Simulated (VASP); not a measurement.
# BaMg7 in VASP: further runs, part 2 of 2

VASP 6.6.1. Earlier steps stand in the parts before.

**4. Single point, PBE**

This run uses another cell than the first one, of 29.34 Å³/atom.

Contents of INCAR:

```
PREC = Accurate
ENCUT = 520
EDIFF = 1E-6
ISMEAR = -1
SIGMA = 0.05
LREAL = False
LASPH = True
NELM = 60
ALGO = Normal
ISIF = 2
LWAVE = False
LCHARG = True
GGA = PE
LELF = True
LVHAR = True
NBANDS = 22
```

Contents of KPOINTS:

```
regular mesh
0
Gamma
  5 5 5
```

Contents of POSCAR:

```
BaMg7
1.0
    7.0790440089      0.0000000000      0.0000000000
   -3.5395220044      6.1306319462      0.0000000000
    0.0000000000      0.0000000000      5.4086738643
Ba Mg
1 7
Direct
    0.0000000000      0.0000000000      0.5000000000
    0.6666666667      0.3333333333      0.0000000000
    0.6396500000      0.8198250000      0.0000000000
    0.1801750000      0.8198250000      0.0000000000
    0.1801750000      0.3603500000      0.0000000000
    0.4941580000      0.9883160000      0.5000000000
    0.4941580000      0.5058420000      0.5000000000
    0.0116840000      0.5058420000      0.5000000000
```

On the command line:

```
$ cat potpaw_PBE.64/Ba_sv/POTCAR potpaw_PBE.64/Mg/POTCAR > POTCAR
$ mpirun -np 1 vasp_std > vasp.out
```

Wall time 46 s (1 thread of Intel Xeon 6975P-C (Granite Rapids), shared host); peak memory 0.35 GiB.

It converged, with:

| Quantity | Value |
| --- | --- |
| Free energy | -11.6864 eV |
| Pressure | -1.3 GPa |
| Largest force | 0.118 eV/Å |
| Band gap on the k mesh | zero (bands 12 and 13 overlap by 1.05 eV) |

Forces in eV/Å, atoms in the order of the input:
```
Ba   0.000  0.000  0.000
Mg   0.000  0.000  0.000
Mg  -0.102 -0.059  0.000
Mg   0.102 -0.059  0.000
Mg   0.000  0.118  0.000
Mg   0.000 -0.041  0.000
Mg  -0.035  0.020  0.000
Mg   0.035  0.020  0.000
```

Levels at points of the mesh, in eV from the Fermi level:
| k point | band 10 | band 11 | band 12 | band 13 | band 14 | band 15 |
| --- | --- | --- | --- | --- | --- | --- |
| (0.00, 0.00, 0.00) | -1.04 | -1.04 | -0.75 | -0.13 | 1.08 | 1.08 |

Caveat: spin-orbit coupling is left out, which moves the levels of the heavy elements.

**5. Single point, PBE (atoms moved at random)**

Contents of INCAR:

```
PREC     = Accurate       # precision mode
ENCUT    = 520            # plane-wave cutoff, eV
EDIFF    = 1E-6           # SCF threshold, eV
ISMEAR   = -1             # smearing method
SIGMA    = 0.05           # smearing width, eV
LREAL    = F              # projectors in reciprocal space
LASPH    = T              # aspherical terms in the spheres
NELM     = 80             # most SCF steps
ALGO     = Fast           # electronic algorithm
ISIF     = 2              # what is computed and relaxed
LWAVE    = F              # write WAVECAR
LCHARG   = F              # write CHGCAR
GGA      = PE             # functional
NBANDS   = 22             # bands
```

Contents of KPOINTS:

```
Automatic mesh
0
Gamma
  5 5 5
```

Contents of POSCAR:

```
BaMg7
1.0
    6.9428746415      0.0000000000      0.0000000000
   -3.4714373207      6.0127058148      0.0000000000
    0.0000000000      0.0000000000      5.3046350000
Ba Mg
1 7
Direct
   -0.0087380000     -0.0064980000      0.4957580000
    0.6626260000      0.3371800000      0.0007260000
    0.6477940000      0.8180300000     -0.0047230000
    0.1819120000      0.8170700000     -0.0001180000
    0.1855670000      0.3676740000      0.0087090000
    0.4917750000      0.9846470000      0.5084020000
    0.5028790000      0.5046230000      0.4981100000
    0.0114300000      0.5006700000      0.4954020000
```

Potentials or basis: VASP PAW PBE potentials, release 64 (Ba_sv, Mg).

On the command line:

```
$ cat potpaw_PBE.64/Ba_sv/POTCAR potpaw_PBE.64/Mg/POTCAR > POTCAR
$ mpirun -np 1 vasp_std > vasp.out
```

OUTCAR:

```text
PREC = Accurate
   ENCUT = 520
   EDIFF = 1E-6
   ISMEAR = -1
   LREAL = F
   LASPH = T
   NELM = 80
   ISIF = 2
   GGA = PE

 ion  position               nearest neighbor table
   1  0.991  0.994  0.496-   3 3.36   3 3.36   7 3.39   5 3.43   4 3.43   6 3.44   8 3.45   4 3.47
                             8 3.49   6 3.51   5 3.53   7 3.55
   2  0.663  0.337  0.001-   7 3.29   7 3.31   8 3.36   6 3.36   3 3.39   8 3.40   5 3.42   6 3.43
                             4 3.48   4 3.48   5 3.53   3 3.55
   3  0.648  0.818  0.995-   5 3.17   6 3.23   4 3.23   7 3.24   7 3.27   6 3.34   1 3.36   1 3.36
                             2 3.39   2 3.55
   4  0.182  0.817  1.000-   5 3.13   6 3.21   3 3.23   8 3.25   6 3.28   8 3.28   1 3.43   1 3.47
                             2 3.48   2 3.48
   5  0.186  0.368  0.009-   4 3.13   3 3.17   8 3.18   7 3.23   8 3.29   7 3.32   2 3.42   1 3.43
                             2 3.53   1 3.53
   6  0.492  0.985  0.508-   4 3.21   3 3.23   4 3.28   3 3.34   8 3.35   2 3.36   7 3.37   2 3.43
                             1 3.44   1 3.51   7 3.57   8 3.60
   7  0.503  0.505  0.498-   5 3.23   3 3.24   3 3.27   2 3.29   2 3.31   5 3.32   6 3.37   1 3.39
                             8 3.40   8 3.54   1 3.55   6 3.57
   8  0.011  0.501  0.495-   5 3.18   4 3.25   4 3.28   5 3.29   6 3.35   2 3.36   7 3.40   2 3.40
                             1 3.45   1 3.49   7 3.54   6 3.60

  LATTYP: Found a hexagonal cell.
 ALAT       =     6.9428746415
 C/A-ratio  =     0.7640401525

  Lattice vectors:

 A1 = (   6.9428746415,   0.0000000000,   0.0000000000)
 A2 = (  -3.4714373207,   6.0127058148,   0.0000000000)
 A3 = (   0.0000000000,   0.0000000000,   5.3046350000)

Analysis of symmetry for initial positions (statically):
=====================================================================
 Subroutine PRICEL returns:
 Original cell was already a primitive cell.

 Routine SETGRP: Setting up the symmetry group for a
 hexagonal supercell.

 Subroutine GETGRP returns: Found  1 space group operations
 (whereof  1 operations were pure point group operations)
 out of a pool of 24 trial point group operations.

The static configuration has the point symmetry C_1 .

Analysis of symmetry for dynamics (positions and initial velocities):
=====================================================================
 Subroutine PRICEL returns:
 Original cell was already a primitive cell.

 Routine SETGRP: Setting up the symmetry group for a
 hexagonal supercell.

 Subroutine GETGRP returns: Found  1 space group operations
 (whereof  1 operations were pure point group operations)
 out of a pool of 24 trial point group operations.

The dynamic configuration has the point symmetry C_1 .

 Subroutine INISYM returns: Found  1 space group operations
 (whereof  1 operations are pure point group operations),
 and found     1 'primitive' translations

----------------------------------------------------------------------------------------

                                     Primitive cell

  volume of cell :     221.4444

  direct lattice vectors                    reciprocal lattice vectors
     6.942874642  0.000000000  0.000000000     0.144032559  0.083157237  0.000000000
    -3.471437321  6.012705815  0.000000000     0.000000000  0.166314473  0.000000000
[... 76 lines left out ...]
 -0.400000  0.400000  0.200000      2.000000
 -0.400000  0.000000  0.200000      2.000000
 [... further k-points ...]
   k-points           NKPTS =     63   k-points in BZ     NKDIM =     63   number of bands    NBANDS=     22
   number of dos      NEDOS =    301   number of ions     NIONS =      8
   total plane-waves  NPLWV = 116640
   dimension x,y,z NGX =    54 NGY =   54 NGZ =   40
   dimension x,y,z NGXF=   108 NGYF=  108 NGZF=   80
   ions per type =               1   7
   NGX,Y,Z   is equivalent  to a cutoff of  12.93, 12.93, 12.54 a.u.
   NGXF,Y,Z  is equivalent  to a cutoff of  25.86, 25.86, 25.07 a.u.
 SYSTEM =  unknown system
   PREC   = accura    normal or accurate (medium, high low for compatibility)
   ISTART =      0    job   : 0-new  1-cont  2-samecut
   ICHARG =      2    charge: 1-file 2-atom 10-const
   ISPIN  =      1    spin polarized calculation?
   LNONCOLLINEAR =      F non collinear calculations
   LSORBIT =      F    spin-orbit coupling
   LASPH  =      T    aspherical Exc in radial PAW
   ENCUT  =  520.0 eV  38.22 Ry    6.18 a.u.  12.91 12.91  9.86*2*pi/ulx,y,z
   NELM   =     80;   NELMIN=  2; NELMDL= -5     # of ELM steps
   EDIFF  = 0.1E-05   stopping-criterion for ELM
   LREAL  =      F    real-space projection
   EDIFFG = 0.1E-04   stopping-criterion for IOM
   NSW    =      0    number of steps for IOM
   IBRION =     -1    ionic relax: 0-MD 1-quasi-New 2-CG
   NFREE  =      0    steps in history (QN), initial steepest desc. (CG)
   ISIF   =      2    stress and relaxation
   ISYM   =      2    0-nonsym 1-usesym 2-fastsym
   POTIM  = 0.5000    time-step for ionic-motion
   TEBEG  =    0.0;   TEEND  =   0.0 temperature during run
   PSTRESS=    0.0 pullay stress
   NELECT =      24.0000    total number of electrons
   NUPDOWN=      -1.0000    fix difference up-down
   EMIN   =  10.00;   EMAX   =-10.00  energy-range for DOS
   EFERMI =   0.00;   METHOD = LEGACY
   ISMEAR =    -1;   SIGMA  =   0.05  broadening in eV -4-tet -1-fermi 0-gaus
   EFERMI_NEDOS =   21; number of points for ismear=-14 and -15
   IALGO  =     68    algorithm
   IMIX   =      4    mixing-type and parameters
     AMIX     =   0.40;   BMIX     =  1.00
     AMIX_MAG =   1.60;   BMIX_MAG =  1.00
  volume/ion in A,a.u.               =      27.68       186.80
  Fermi-wavevector in a.u.,A,eV,Ry     =   0.780531  1.474990  8.289065  0.609229
  Thomas-Fermi vector in A             =   1.883862
   LORBIT       =      0    0 simple, 1 ext, 2 COOP (PROOUT), +10 PAW based schemes
   GGA     = PE    functional components
   LHFCALC =     F    Hartree Fock is set to
   AEXX    =    0.0000 exact exchange contribution
   IVDW    =     0    specifies the selected vdW correction
   LEPSILON=     F    determine dielectric tensor
   LRPA    =     F    only Hartree local field effects (RPA)
 non-spin polarized calculation
 RMM-DIIS sequential band-by-band and
  energy-cutoff  :      520.00
  volume of cell :      221.44
 maximum number of plane-waves:      5974
 NGX is ok and might be reduce to    54

 number of electron      24.0000000 magnetization

 Free energy of the ion-electron system (eV)
  ---------------------------------------------------
  ext. energy  EPLUGINS =         0.00000000
  ---------------------------------------------------
  free energy    TOTEN  =       -11.70796706 eV

  energy without entropy =      -11.67537178  energy(sigma->0) =      -11.69166942

 E-fermi :   2.2156     XC(G=0):  -8.2742

 val. band max:        2.2139760574   @ k =  -0.2000  -0.4000   0.4000
 cond. band min:       2.2159389759   @ k =  -0.4000  -0.4000   0.4000
 fundamental gap:      0.0019629186
 Fermi energy:         2.2155612004

 k-point     1 :       0.0000    0.0000    0.0000
  band No.  band energies     occupation
      1     -25.5876      2.00000
      2     -10.9867      2.00000
      3     -10.9757      2.00000
      4     -10.9341      2.00000
      5      -3.7638      2.00000
      6      -0.3704      2.00000
[... 589 lines left out ...]
     21       5.6539      0.00000
     22       6.0036      0.00000

 [... further k-points ...]

------------------------ aborting loop because EDIFF is reached ----------------------------------------

  FORCE on cell =-STRESS in cart. coord.  units (eV):
  Direction    XX          YY          ZZ          XY          YZ          ZX
  --------------------------------------------------------------------------------------
  -------------------------------------------------------------------------------------
  Total        0.1327422     -0.0673486      0.2410463      0.1914389     -0.1628321     -0.0964345
  in kB        0.9604059     -0.4872755      1.7439990      1.3850839     -1.1781099     -0.6977149
  external PRESSURE =       0.7390432 kB  Pullay stress =       0.0000000 kB

 VOLUME and BASIS-vectors are now :
 -----------------------------------------------------------------------------
  energy-cutoff  :      520.00
  volume of cell :      221.44
      direct lattice vectors                 reciprocal lattice vectors
     6.942874642  0.000000000  0.000000000     0.144032559  0.083157237  0.000000000
    -3.471437321  6.012705815  0.000000000     0.000000000  0.166314473  0.000000000
     0.000000000  0.000000000  5.304635000     0.000000000  0.000000000  0.188514384

 POSITION                                       TOTAL-FORCE (eV/Angst)
 -----------------------------------------------------------------------------------
      3.43333      5.97364      2.62982         0.312493      0.217404      0.120615
      3.43003      2.02736      0.00385         0.087359     -0.051931     -0.000610
      1.65781      4.91857      5.27958        -0.220824     -0.050168      0.052312
     -1.57342      4.91280      5.30401         0.039841      0.017213     -0.014841
      0.01201      2.21072      0.04620         0.018886     -0.044656     -0.178908
     -0.00381      5.92039      2.69689        -0.054020     -0.020917     -0.099457
      1.73966      3.03415      2.64229        -0.161407     -0.138784      0.035314
     -1.65869      3.01038      2.62793        -0.022326      0.071838      0.085575
 -----------------------------------------------------------------------------------
    total drift:                                0.000008     -0.000177     -0.000071

  FREE ENERGIE OF THE ION-ELECTRON SYSTEM (eV)
  ---------------------------------------------------
  free  energy   TOTEN  =       -11.7079670644 eV

  energy  without entropy=      -11.6753717762  energy(sigma->0) =      -11.69166942
```

It took 3.4 min on 1 thread of Intel Xeon 6975P-C (Granite Rapids), shared host; peak memory 0.52 GiB.

What came out:

```
Free energy            : -11.7080 eV
Pressure               : 0.1 GPa
Largest force          : 0.399 eV/Å
Band gap on the k mesh : zero (bands 12 and 13 overlap by 1.10 eV)
```

Forces in eV/Å, atoms in the order of the input:
```
Ba   0.312  0.217  0.121
Mg   0.087 -0.052 -0.001
Mg  -0.221 -0.050  0.052
Mg   0.040  0.017 -0.015
Mg   0.019 -0.045 -0.179
Mg  -0.054 -0.021 -0.099
Mg  -0.161 -0.139  0.035
Mg  -0.022  0.072  0.086
```

Caveat: the cell differs from its parent crystal (atoms moved at random); spin-orbit coupling is left out, which moves the levels of the heavy elements.

**6. Summary**

| cell | gap on the mesh (eV) | pressure (GPa) | largest force (eV/Å) |
| --- | --- | --- | --- |
| a = 6.989, b = 6.989, c = 5.340 Å, angles 90.0, 90.0, 120.0°, 8 atoms, atomic positions A | none | -0.5 | 0.10 |
| a = 7.034, b = 7.034, c = 5.374 Å, angles 90.0, 90.0, 120.0°, 8 atoms, atomic positions A | none | -0.9 | 0.11 |
| a = 7.079, b = 7.079, c = 5.409 Å, angles 90.0, 90.0, 120.0°, 8 atoms, atomic positions A | none | -1.3 | 0.12 |
| a = 6.943, b = 6.943, c = 5.305 Å, angles 90.0, 90.0, 120.0°, 8 atoms, atomic positions B | none | 0.1 | 0.40 |

Alike in all rows: task single point; level PBE; potentials or basis VASP PAW PBE potentials, release 64 (Ba_sv, Mg); no spin polarisation; k mesh 5 × 5 × 5; cutoff (eV) 520; smearing fermi-dirac 0.05 eV.

Caveats: spin-orbit coupling is left out, which moves the levels of the heavy elements.

Absolute energies hang on the potentials; compare differences alone.
